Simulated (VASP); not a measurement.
# ScTi2O2 (P-3m1) in VASP: a series of runs, part 2 of 2

VASP 6.6.1. Earlier steps stand in the parts before.

## Step 3: Single point, PBE, collinear spin (atoms taken out)

Contents of INCAR:

```
SYSTEM = ScTi2O2
ALGO = Normal
EDIFF = 1E-7
ENCUT = 520
GGA = PE
ISIF = 2
ISMEAR = 0
ISPIN = 2
LASPH = .True.
LCHARG = .False.
LMAXMIX = 4
LORBIT = 11
LREAL = .False.
LWAVE = .False.
MAGMOM = 0 1 1 0 0
NBANDS = 36
NELM = 150
PREC = Accurate
SIGMA = 0.2
```

Contents of KPOINTS:

```
k-points
0
Gamma
  6 6 2
  0 0 0
```

Contents of POSCAR:

```
ScTi2O2
1.0
    3.0250014009      0.0000000000      0.0000000000
   -1.5125007005      2.6197280597      0.0000000000
    0.0000000000      0.0000000000      7.5489341886
Sc Ti O
1 2 2
Direct
    0.0000000000      0.0000000000      0.0000000000
    0.3333333333      0.6666666667      0.3467463690
    0.6666666667      0.3333333333      0.6532536310
    0.3333333333      0.6666666667      0.8319208629
    0.6666666667      0.3333333333      0.1680791371
```

Potentials or basis: VASP PAW PBE potentials, release 64 (Sc_sv, Ti_sv, O).

Launch:

```bash
$ cat potpaw_PBE.64/Sc_sv/POTCAR potpaw_PBE.64/Ti_sv/POTCAR potpaw_PBE.64/O/POTCAR > POTCAR
$ mpirun -np 1 vasp_std > vasp.out
```

OUTCAR:

```text
SYSTEM = ScTi2O2
   EDIFF = 1E-7
   ENCUT = 520
   GGA = PE
   ISIF = 2
   ISMEAR = 0
   ISPIN = 2
   LASPH = .True.
   LORBIT = 11
   LREAL = .False.
   NELM = 150
   PREC = Accurate

 ion  position               nearest neighbor table
   1  0.000  0.000  0.000-   4 2.16   5 2.16   5 2.16   4 2.16   5 2.16   4 2.16   2 3.15   3 3.15
                             2 3.15   3 3.15   3 3.15   2 3.15
   2  0.333  0.667  0.347-   5 2.21   5 2.21   5 2.21   3 2.90   3 2.90   3 2.90   1 3.15   1 3.15
                             1 3.15
   3  0.667  0.333  0.653-   4 2.21   4 2.21   4 2.21   2 2.90   2 2.90   2 2.90   1 3.15   1 3.15
                             1 3.15
   4  0.333  0.667  0.832-   1 2.16   1 2.16   1 2.16   3 2.21   3 2.21   3 2.21
   5  0.667  0.333  0.168-   1 2.16   1 2.16   1 2.16   2 2.21   2 2.21   2 2.21

  LATTYP: Found a hexagonal cell.
 ALAT       =     3.0250014009
 C/A-ratio  =     2.4955142786

  Lattice vectors:

 A1 = (   3.0250014009,   0.0000000000,   0.0000000000)
 A2 = (  -1.5125007005,   2.6197280597,   0.0000000000)
 A3 = (   0.0000000000,   0.0000000000,   7.5489341886)

Analysis of symmetry for initial positions (statically):
=====================================================================
 Subroutine PRICEL returns:
 Original cell was already a primitive cell.

 Routine SETGRP: Setting up the symmetry group for a
 hexagonal supercell.

 Subroutine GETGRP returns: Found 12 space group operations
 (whereof 12 operations were pure point group operations)
 out of a pool of 24 trial point group operations.

The static configuration has the point symmetry D_3d.

Analysis of symmetry for dynamics (positions and initial velocities):
=====================================================================
 Subroutine PRICEL returns:
 Original cell was already a primitive cell.

 Routine SETGRP: Setting up the symmetry group for a
 hexagonal supercell.

 Subroutine GETGRP returns: Found 12 space group operations
 (whereof 12 operations were pure point group operations)
 out of a pool of 24 trial point group operations.

The dynamic configuration has the point symmetry D_3d.

Analysis of structural, dynamic, and magnetic symmetry:
=====================================================================
 Subroutine PRICEL returns:
 Original cell was already a primitive cell.

 Routine SETGRP: Setting up the symmetry group for a
 hexagonal supercell.

 Subroutine GETGRP returns: Found 12 space group operations
 (whereof 12 operations were pure point group operations)
 out of a pool of 24 trial point group operations.

The overall configuration has the point symmetry D_3d.

 Subroutine INISYM returns: Found 12 space group operations
 (whereof 12 operations are pure point group operations),
 and found     1 'primitive' translations

----------------------------------------------------------------------------------------

                                     Primitive cell

  volume of cell :      59.8229

  direct lattice vectors                    reciprocal lattice vectors
     3.025001401  0.000000000  0.000000000     0.330578359  0.190859505  0.000000000
    -1.512500700  2.619728060  0.000000000     0.000000000  0.381719009  0.000000000
     0.000000000  0.000000000  7.548934189     0.000000000  0.000000000  0.132469031

[... 81 lines left out ...]
   NSW    =      0    number of steps for IOM
   IBRION =     -1    ionic relax: 0-MD 1-quasi-New 2-CG
   NFREE  =      0    steps in history (QN), initial steepest desc. (CG)
   ISIF   =      2    stress and relaxation
   ISYM   =      2    0-nonsym 1-usesym 2-fastsym
   POTIM  = 0.5000    time-step for ionic-motion
   TEBEG  =    0.0;   TEEND  =   0.0 temperature during run
   PSTRESS=    0.0 pullay stress
   NELECT =      47.0000    total number of electrons
   NUPDOWN=      -1.0000    fix difference up-down
   EMIN   =  10.00;   EMAX   =-10.00  energy-range for DOS
   EFERMI =   0.00;   METHOD = LEGACY
   ISMEAR =     0;   SIGMA  =   0.20  broadening in eV -4-tet -1-fermi 0-gaus
   EFERMI_NEDOS =   21; number of points for ismear=-14 and -15
   IALGO  =     38    algorithm
   IMIX   =      4    mixing-type and parameters
     AMIX     =   0.40;   BMIX     =  1.00
     AMIX_MAG =   1.60;   BMIX_MAG =  1.00
  volume/ion in A,a.u.               =      11.96        80.74
  Fermi-wavevector in a.u.,A,eV,Ry     =   1.510608  2.854634 31.047611  2.281935
  Thomas-Fermi vector in A             =   2.620775
   LORBIT       =     11    0 simple, 1 ext, 2 COOP (PROOUT), +10 PAW based schemes
   GGA     = PE    functional components
   LHFCALC =     F    Hartree Fock is set to
   AEXX    =    0.0000 exact exchange contribution
   IVDW    =     0    specifies the selected vdW correction
   LEPSILON=     F    determine dielectric tensor
   LRPA    =     F    only Hartree local field effects (RPA)
 spin polarized calculation
 Gauss-broadening in eV      SIGMA  =   0.20
  energy-cutoff  :      520.00
  volume of cell :       59.82
 maximum number of plane-waves:      1625
 NGX is ok and might be reduce to    24

 number of electron      47.0000007 magnetization       0.0001416

 Free energy of the ion-electron system (eV)
  ---------------------------------------------------
  ext. energy  EPLUGINS =         0.00000000
  ---------------------------------------------------
  free energy    TOTEN  =       -42.70252028 eV

  energy without entropy =      -42.63166873  energy(sigma->0) =      -42.66709451

 E-fermi :   9.0359     XC(G=0): -12.0566

 val. band max:        9.0222269196   @ k =   0.1667  -0.0000   0.5000
 cond. band min:       9.0642233207   @ k =   0.3333   0.0000   0.0000
 fundamental gap:      0.0419964011
 Fermi energy:         9.0359472146

 spin component 1

 k-point     1 :       0.0000    0.0000    0.0000
  band No.  band energies     occupation
      1     -48.1061      1.00000
      2     -48.0463      1.00000
      3     -41.2634      1.00000
      4     -24.5311      1.00000
      5     -24.2396      1.00000
      6     -24.1796      1.00000
[... 521 lines left out ...]
     34      13.4621      0.00000
     35      13.4621      0.00000
 Fermi energy:         9.0359472146

 spin component 2

 k-point     1 :       0.0000    0.0000    0.0000
  band No.  band energies     occupation
      1     -48.1061      1.00000
      2     -48.0462      1.00000
      3     -41.2634      1.00000
      4     -24.5311      1.00000
      5     -24.2395      1.00000
      6     -24.1796      1.00000
[... 521 lines left out ...]
     34      13.4621      0.00000
     35      13.4621      0.00000
 [bands above 35 left out]

------------------------ aborting loop because EDIFF is reached ----------------------------------------

  FORCE on cell =-STRESS in cart. coord.  units (eV):
  Direction    XX          YY          ZZ          XY          YZ          ZX
  --------------------------------------------------------------------------------------
  -------------------------------------------------------------------------------------
  Total        0.3018979      0.3018979      0.3343033     -0.0000000      0.0000000      0.0000000
  in kB        8.0854323      8.0854323      8.9533150     -0.0000000      0.0000000      0.0000000
  external PRESSURE =       8.3747265 kB  Pullay stress =       0.0000000 kB

 VOLUME and BASIS-vectors are now :
 -----------------------------------------------------------------------------
  energy-cutoff  :      520.00
  volume of cell :       59.82
      direct lattice vectors                 reciprocal lattice vectors
     3.025001401  0.000000000  0.000000000     0.330578359  0.190859505  0.000000000
    -1.512500700  2.619728060  0.000000000     0.000000000  0.381719009  0.000000000
     0.000000000  0.000000000  7.548934189     0.000000000  0.000000000  0.132469031

 POSITION                                       TOTAL-FORCE (eV/Angst)
 -----------------------------------------------------------------------------------
      0.00000      0.00000      0.00000        -0.000000      0.000000      0.000000
     -0.00000      1.74649      2.61757        -0.000000      0.000000     -0.013748
      1.51250      0.87324      4.93137         0.000000     -0.000000      0.013748
     -0.00000      1.74649      6.28012         0.000000      0.000000     -0.136155
      1.51250      0.87324      1.26882        -0.000000     -0.000000      0.136155
 -----------------------------------------------------------------------------------
    total drift:                                0.000000      0.000000      0.000000

  FREE ENERGIE OF THE ION-ELECTRON SYSTEM (eV)
  ---------------------------------------------------
  free  energy   TOTEN  =       -42.7025202776 eV

  energy  without entropy=      -42.6316687348  energy(sigma->0) =      -42.66709451

 total charge

# of ion       s       p       d       tot
------------------------------------------
    1        2.189   6.228   1.329   9.745
    2        2.185   6.121   1.920  10.226
    3        2.185   6.121   1.920  10.226
    4        1.555   3.498   0.000   5.052
    5        1.555   3.498   0.000   5.052
--------------------------------------------------
tot          9.668  25.465   5.169  40.302

 magnetization (x)

# of ion       s       p       d       tot
------------------------------------------
    1       -0.000  -0.000  -0.000  -0.000
    2        0.000   0.000   0.000   0.000
    3        0.000   0.000   0.000   0.000
    4        0.000  -0.000   0.000  -0.000
    5        0.000  -0.000   0.000  -0.000
--------------------------------------------------
tot          0.000   0.000   0.000   0.000
```

OSZICAR:

```text
N       E                     dE             d eps       ncg     rms          rms(c)
DAV:   1     0.638345597981E+03    0.63835E+03   -0.21585E+04  2048   0.157E+03
DAV:   2     0.398402248923E+02   -0.59851E+03   -0.56824E+03  2020   0.515E+02
[... 11 lines left out ...]
DAV:  14    -0.427024550584E+02   -0.84798E-04   -0.67127E-05  2968   0.518E-02    0.328E-02
DAV:  15    -0.427025131783E+02   -0.58120E-04   -0.61426E-05  3136   0.508E-02    0.156E-02
DAV:  16    -0.427025181019E+02   -0.49237E-05   -0.10179E-05  2832   0.187E-02    0.706E-03
DAV:  17    -0.427025201118E+02   -0.20099E-05   -0.20199E-06  3384   0.102E-02    0.270E-03
DAV:  18    -0.427025203486E+02   -0.23675E-06   -0.37759E-07  2468   0.419E-03    0.959E-04
DAV:  19    -0.427025202776E+02    0.70935E-07   -0.51396E-08  1276   0.193E-03
   1 F= -.42702520E+02 E0= -.42667095E+02  d E =-.708515E-01  mag=     0.0001
```

stdout:

```text
POSCAR found type information on POSCAR ScTiO
 POSCAR found :  3 types and       5 ions
 scaLAPACK will be used
 LDA part: xc-table for (Slater+PW92), standard interpolation
 POSCAR, INCAR and KPOINTS ok, starting setup
 FFT: planning ... GRIDC
 FFT: planning ... GRID_SOFT
 FFT: planning ... GRID
 WAVECAR not read
 entering main loop
```

Run time: 40 s. Hardware: 1 thread of Intel Xeon 6975P-C (Granite Rapids), shared host; peak memory 0.22 GiB.

What came out:

```yaml
Free_energy: -42.7025 eV
Pressure: 0.8 GPa
Largest_force: 0.136 eV/Å
Net_moment: 0.00 μB per cell
Valence_electrons_inside_the_program's_atomic_spheres: Sc 9.74; Ti 10.23; O 5.05
```

Forces in eV/Å, atoms in the order of the input:
```
Sc   0.000  0.000  0.000
Ti   0.000  0.000 -0.014
Ti   0.000  0.000  0.014
O    0.000  0.000 -0.136
O    0.000  0.000  0.136
```

Caveat: the k points lie up to 0.42 Å⁻¹ apart; the cell differs from its parent crystal (atoms taken out).
